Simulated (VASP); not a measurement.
Wanted: the native input for a VASP 6.6.1 run.

* Task: electric field gradients
* Functional: PBE
* Potentials or basis: VASP PAW PBE potentials, release 64 (Pd)
* Cutoff: 400 eV
* k mesh: 14 × 14 × 1
* Occupations: fermi-dirac, width 0.05 eV
* Spin: no spin polarisation
* Dipole correction: yes
* Further INCAR settings: ALGO = Normal; EDIFF = 1e-08; NBANDS = 11; NELMDL = -8

The structure of Pd lies in POSCAR:

```
Pd
1.0
    2.5402966558      0.0000000000      0.0000000000
    0.0000000000      2.5402966558      0.0000000000
    0.0000000000      0.0000000000     16.0000000000
Pd
1
Direct
    0.0000000000      0.0000000000      0.5000000000
```

These files were run (other wordings do the same):

INCAR

```
  PREC = Accurate
  ENCUT = 400
  EDIFF = 1E-8
  ISMEAR = -1
  SIGMA = 0.05
  LREAL = F
  LASPH = T
  NELM = 120
  ALGO = Normal
  ISIF = 2
  LWAVE = F
  LCHARG = F
  LDIPOL = T
  IDIPOL = 3
  DIPOL = 0.5 0.5 0.500
  GGA = PE
  LEFG = T
  NBANDS = 11
  GGA_COMPAT = F
  NELMDL = -8
```

KPOINTS

```
regular mesh
0
Gamma
  14 14 1
```

Potentials or basis: VASP PAW PBE potentials, release 64 (Pd).

The run is started by

```bash
$ cat potpaw_PBE.64/Pd/POTCAR > POTCAR
$ mpirun -np 1 vasp_std > vasp.out
```

It gave:

```json
{"Band gap on the k mesh": "zero (bands 5 and 6 overlap by 1.97 eV)", "Largest electric field gradient by atom": "Pd -89.2 V/Å²"}
```

Caveat: without QUAD_EFG the Cq values of the log hold for a quadrupole moment of 1 mb, not for the nuclei.

Wall time 55 s on 1 thread of Intel Xeon 8481C, on a shared host, peak memory 0.19 GiB.
